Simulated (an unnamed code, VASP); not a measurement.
**AlN in VASP and in the unnamed code**

Contents of POSCAR:

```
AlN
1.0
    3.3121160000      0.0000000000      0.0000000000
   -1.6560580000      2.8683760000      0.0000000000
    0.0000000000      0.0000000000      4.1875630000
Al N
2 2
Direct
    0.3333333333      0.6666666667      0.7500000000
    0.6666666667      0.3333333333      0.2500000000
    0.3333333333      0.6666666667      0.2500000000
    0.6666666667      0.3333333333      0.7500000000
```

File INCAR.step1:

```
SYSTEM = AlN
PREC     = Accurate       ! precision mode
ENCUT    = 660            ! plane-wave cutoff, eV
ISMEAR   = 1              ! smearing method
SIGMA    = 0.01           ! smearing width, eV
LREAL    = .False.        ! projectors in reciprocal space
LASPH    = .True.         ! aspherical terms in the spheres
NELM     = 120            ! most SCF steps
NBANDS   = 16             ! bands
GGA      = PE             ! functional
ALGO     = Normal         ! electronic algorithm
EDIFF    = 1E-5           ! SCF threshold, eV
LWAVE    = .True.         ! write WAVECAR
LCHARG   = .False.        ! write CHGCAR
GGA_COMPAT= .False.
```

Contents of INCAR.step2:

```
SYSTEM = AlN
PREC     = Accurate       ! precision mode
ENCUT    = 660            ! plane-wave cutoff, eV
EDIFF    = 1E-6           ! SCF threshold, eV
ISMEAR   = 1              ! smearing method
SIGMA    = 0.01           ! smearing width, eV
LREAL    = .False.        ! projectors in reciprocal space
LASPH    = .True.         ! aspherical terms in the spheres
NELM     = 120            ! most SCF steps
ALGO     = Normal         ! electronic algorithm
ISIF     = 2              ! what is computed and relaxed
LWAVE    = .False.        ! write WAVECAR
LCHARG   = .False.        ! write CHGCAR
METAGGA  = R2SCAN         ! meta-GGA
LMIXTAU  = .True.       
NBANDS   = 16             ! bands
ISTART   = 1            
GGA_COMPAT= .False.
```

The input KPOINTS:

```
Automatic mesh
0
Gamma
  6 6 4
  0 0 0
```

Input for the unnamed code:

```yaml
crystal:
  lattice:
    - [3.312116, 0.0, 0.0]
    - [-1.656058, 2.868376, 0.0]
    - [0.0, 0.0, 4.187563]
  atoms:
    - { symbol: Al, position: [0.3333333333333333, 0.6666666666666666, 0.75] }
    - { symbol: Al, position: [0.6666666666666666, 0.3333333333333333, 0.25] }
    - { symbol: "N", position: [0.3333333333333333, 0.6666666666666666, 0.25] }
    - { symbol: "N", position: [0.6666666666666666, 0.3333333333333333, 0.75] }
basis:
  ecutwfc: 550.0
kpoints:
  mp_grid:
    grid: [6, 6, 4]
hamiltonian:
  xc: r2scan
scf:
  occupations:
    method: cold
    width: 0.01
output:
  eigenvalues: true
```

Alike in both runs: task single point; functional r2SCAN; k mesh 6 × 6 × 4; no spin polarisation.

```csv
,VASP,unnamed code
version,VASP 6.6.1,unnamed code
potentials or method,"VASP PAW PBE potentials, release 64 (Al, N), cutoff 660 eV","plane waves, PAW"
occupations,"methfessel-paxton of order 1, width 0.01 eV","cold, width 0.01 eV"
valence electrons in the cell,16,16
```

|  | VASP | unnamed code | unnamed code less VASP |
| --- | --- | --- | --- |
| gap on the k mesh at the Fermi level (eV) | 3.86 | 3.83 | -0.032 |

VASP's potentials were made for PBE, not for r2SCAN.
